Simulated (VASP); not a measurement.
# Rb in VASP: further runs, part 2 of 2

VASP 6.6.1. The steps go on from the part before.

## (3) Relaxation of cell and atoms, PBE

This run uses another cell than the first one, of 33.37 Å³/atom.

Contents of INCAR:

```
PREC     = Accurate       # precision mode
ENCUT    = 600            # plane-wave cutoff, eV
EDIFF    = 1E-7           # SCF threshold, eV
ISMEAR   = -1             # smearing method
SIGMA    = 0.03           # smearing width, eV
LREAL    = False          # projectors in reciprocal space
LASPH    = True           # aspherical terms in the spheres
NELM     = 80             # most SCF steps
ALGO     = Normal         # electronic algorithm
ISIF     = 3              # what is computed and relaxed
LWAVE    = False          # write WAVECAR
LCHARG   = False          # write CHGCAR
GGA      = PE             # functional
IBRION   = 2              # ionic algorithm
NSW      = 100            # ionic steps
EDIFFG   = -0.005         # ionic threshold
```

Contents of KPOINTS:

```
Automatic mesh
0
Gamma
  11 11 11
```

Contents of POSCAR:

```
Rb
1.0
    0.0000000000      2.5553258337      2.5553258337
    2.5553258337      0.0000000000      2.5553258337
    2.5553258337      2.5553258337      0.0000000000
Rb
1
Direct
    0.0000000000      0.0000000000      0.0000000000
```

Potentials or basis: VASP PAW PBE potentials, release 64 (Rb_sv).

Command:

```sh
$ cat potpaw_PBE.64/Rb_sv/POTCAR > POTCAR
$ mpirun -np 1 vasp_std > vasp.out
```

OUTCAR:

```text
PREC = Accurate
   ENCUT = 600
   EDIFF = 1E-7
   ISMEAR = -1
   LREAL = False
   LASPH = True
   NELM = 80
   ISIF = 3
   GGA = PE
   IBRION = 2
   NSW = 100
   EDIFFG = -0.005

 ion  position               nearest neighbor table
   1  0.000  0.000  0.000-

  LATTYP: Found a face centered cubic cell.
 ALAT       =     5.1106516674

  Lattice vectors:

 A1 = (   0.0000000000,   2.5553258337,   2.5553258337)
 A2 = (   2.5553258337,   0.0000000000,   2.5553258337)
 A3 = (   2.5553258337,   2.5553258337,   0.0000000000)

Analysis of symmetry for initial positions (statically):
=====================================================================
 Subroutine PRICEL returns:
 Original cell was already a primitive cell.

 Routine SETGRP: Setting up the symmetry group for a
 face centered cubic supercell.

 Subroutine GETGRP returns: Found 48 space group operations
 (whereof 48 operations were pure point group operations)
 out of a pool of 48 trial point group operations.

The static configuration has the point symmetry O_h .

Analysis of symmetry for dynamics (positions and initial velocities):
=====================================================================
 Subroutine PRICEL returns:
 Original cell was already a primitive cell.

 Routine SETGRP: Setting up the symmetry group for a
 face centered cubic supercell.

 Subroutine GETGRP returns: Found 48 space group operations
 (whereof 48 operations were pure point group operations)
 out of a pool of 48 trial point group operations.

The dynamic configuration has the point symmetry O_h .

 Subroutine INISYM returns: Found 48 space group operations
 (whereof 48 operations are pure point group operations),
 and found     1 'primitive' translations

----------------------------------------------------------------------------------------

[... 117 lines left out ...]
   AEXX    =    0.0000 exact exchange contribution
   IVDW    =     0    specifies the selected vdW correction
   LEPSILON=     F    determine dielectric tensor
   LRPA    =     F    only Hartree local field effects (RPA)
 conjugate gradient relaxation of ions
 non-spin polarized calculation
  energy-cutoff  :      600.00
  volume of cell :       33.37
 maximum number of plane-waves:      1139
 NGX is ok and might be reduce to    30
   NGX = 15   NGY = 15   NGZ = 15

--------------------------------------- Ionic step        1  -------------------------------------------

 number of electron       9.0000000 magnetization

 Free energy of the ion-electron system (eV)
  ---------------------------------------------------
  ext. energy  EPLUGINS =         0.00000000
  ---------------------------------------------------
  free energy    TOTEN  =         0.36190382 eV

  energy without entropy =        0.36595516  energy(sigma->0) =        0.36392949

------------------------ aborting loop because EDIFF is reached ----------------------------------------

  FORCE on cell =-STRESS in cart. coord.  units (eV):
  Direction    XX          YY          ZZ          XY          YZ          ZX
  --------------------------------------------------------------------------------------
  -------------------------------------------------------------------------------------
  Total        2.8655613      2.8655613      2.8655613      0.0000000     -0.0000000      0.0000000
  in kB      137.5787752    137.5787752    137.5787752      0.0000000     -0.0000000      0.0000000
  external PRESSURE =     137.5787752 kB  Pullay stress =       0.0000000 kB
[... 232 lines left out ...]
--------------------------------------- Ionic step        8  -------------------------------------------

 number of electron       9.0000000 magnetization

 Free energy of the ion-electron system (eV)
  ---------------------------------------------------
  ext. energy  EPLUGINS =         0.00000000
  ---------------------------------------------------
  free energy    TOTEN  =        -0.93341711 eV

  energy without entropy =       -0.93043354  energy(sigma->0) =       -0.93192532

 E-fermi :   0.0556     XC(G=0):  -5.4821

 val. band max:        0.0172672197   @ k =  -0.2727   0.2727   0.0000
 cond. band min:       0.0840819408   @ k =  -0.2727   0.2727   0.0909
 fundamental gap:      0.0668147211
 Fermi energy:         0.0556406331

 k-point     1 :       0.0000    0.0000    0.0000
  band No.  band energies     occupation
      1     -28.8662      2.00000
      2     -12.9095      2.00000
      3     -12.9095      2.00000
      4     -12.9095      2.00000
      5      -1.9519      2.00000
      6       3.6289      0.00000
      7       3.6289      0.00000
      8       3.6289      0.00000
[... 243 lines left out ...]
 k-point    24 :      -0.1818    0.1818    0.0000
  band No.  band energies     occupation
      1     -28.8636      2.00000
      2     -12.9628      2.00000
      3     -12.9319      2.00000
      4     -12.9162      2.00000
      5      -1.0124      2.00000
      6       2.3162      0.00000
      7       2.9508      0.00000
      8       4.0093      0.00000

 [... further k-points ...]
[... 5 lines left out ...]
  --------------------------------------------------------------------------------------
  -------------------------------------------------------------------------------------
  Total        0.0000328      0.0000328      0.0000328     -0.0000000     -0.0000000     -0.0000000
  in kB        0.0005814      0.0005814      0.0005814     -0.0000000     -0.0000000     -0.0000000
  external PRESSURE =       0.0005814 kB  Pullay stress =       0.0000000 kB
[... 16 lines left out ...]
  FREE ENERGIE OF THE ION-ELECTRON SYSTEM (eV)
  ---------------------------------------------------
  free  energy   TOTEN  =        -0.9334171063 eV

  energy  without entropy=       -0.9304335426  energy(sigma->0) =       -0.93192532

 reached required accuracy - stopping structural energy minimisation
```

It took 88 s on 1 thread of AMD EPYC 7R13 (Zen 3), shared host; peak memory 0.14 GiB.

Results:

- Free energy: -0.9334 eV
- Relaxed volume: 90.34 Å³/atom
- Relaxed cell: a = 5.037 Å, b = 5.037 Å, c = 5.037 Å, α = 60.00°, β = 60.00°, γ = 60.00°
- Space group after relaxing (to 0.1 Å): Fm-3m (No. 225)
- Energy gained by relaxing: 1295.3 meV/atom
- Ionic steps: 8
- Pressure after relaxing: 0.0 GPa
- Band gap on the k mesh: zero (an odd number of electrons rules out a gap without spin polarisation)

Step by step:
```csv
step,energy change (eV),largest force (eV/Å),pressure (GPa),volume (Å³)
1,0.0000,0.0000,13.76,33.37
2,-0.8767,0.0000,5.09,49.21
3,-1.2578,0.0000,0.85,74.03
4,-1.2906,0.0000,0.25,83.97
5,-1.2953,0.0000,0.02,89.86
6,-1.2952,0.0000,-0.03,91.38
7,-1.2953,0.0000,-0.02,91.02
8,-1.2953,0.0000,0.00,90.34
```

Final structure:
```
CELL_PARAMETERS angstrom
0.00000 3.56137 3.56137
3.56137 0.00000 3.56137
3.56137 3.56137 0.00000
ATOMIC_POSITIONS crystal
Rb 0.00000 0.00000 0.00000
```

Levels at points of the mesh, in eV from the Fermi level:
```tsv
k point	band 2	band 3	band 4	band 5	band 6	band 7	band 8
(0.00, 0.00, 0.00)	-12.97	-12.97	-12.97	-2.01	3.57	3.57	3.57
```

Caveat: the volume moved by over 15 % at a fixed basis, so the end points are rough.

## (4) Single point, PBE (equal xy, yz and zx shear strains of +1 %)

Contents of INCAR:

```
SYSTEM = Rb
PREC = Accurate
ENCUT = 520
EDIFF = 1E-6
ISMEAR = -1
SIGMA = 0.03
LREAL = .FALSE.
LASPH = .TRUE.
NELM = 60
ALGO = Normal
ISIF = 2
LWAVE = .FALSE.
LCHARG = .FALSE.
GGA = PE
NBANDS = 10
```

Contents of KPOINTS:

```
regular mesh
0
G
  11 11 11
  0 0 0
```

Contents of POSCAR:

```
Rb
1.0
    0.0357577587      3.5936547460      3.5936547460
    3.5936547460      0.0357577587      3.5936547460
    3.5936547460      3.5936547460      0.0357577587
Rb
1
Direct
    0.0000000000      0.0000000000      0.0000000000
```

Command:

```sh
$ cat potpaw_PBE.64/Rb_sv/POTCAR > POTCAR
$ mpirun -np 1 vasp_std > vasp.out
```

It took 76 s on 1 thread of AMD EPYC 7R13 (Zen 3), shared host; peak memory 0.28 GiB.

The run converged. Its results:

```
Free energy            : -0.9373 eV
Pressure               : 0.0 GPa
Band gap on the k mesh : zero (an odd number of electrons rules out a gap without spin polarisation)
```

Levels at points of the mesh, in eV from the Fermi level:
```tsv
k point	band 3	band 4	band 5	band 6	band 7	band 8
(0.00, 0.00, 0.00)	-12.97	-12.97	-1.99	3.49	3.60	3.60
```

Caveat: the cell differs from its parent crystal (equal xy, yz and zx shear strains of +1 %).

## (5) Overview

| task | cell | cutoff (eV) | gap on the mesh (eV) | pressure (GPa) |
| --- | --- | --- | --- | --- |
| single point | a = 5.057 Å, angles 60.0°, 1 atom | 520 | none | 0.0 |
| relaxation of cell and atoms | relaxed from a = 3.614 Å, angles 60.0°, 1 atom | 600 | none | 0.0 |
| single point | a = 5.082 Å, angles 59.3°, 1 atom | 520 | none | 0.0 |

Alike in all rows: level PBE; potentials or basis VASP PAW PBE potentials, release 64 (Rb_sv); no spin polarisation; k mesh 11 × 11 × 11; smearing fermi-dirac 0.03 eV.

Caveats: the volume moved by over 15 % at a fixed basis, so the end points are rough (at least some runs).

Total energies depend on the potentials used, so only differences within one code and one set of settings carry meaning.

The gap in the log of VASP goes by the Fermi energy; the results here count the filled bands.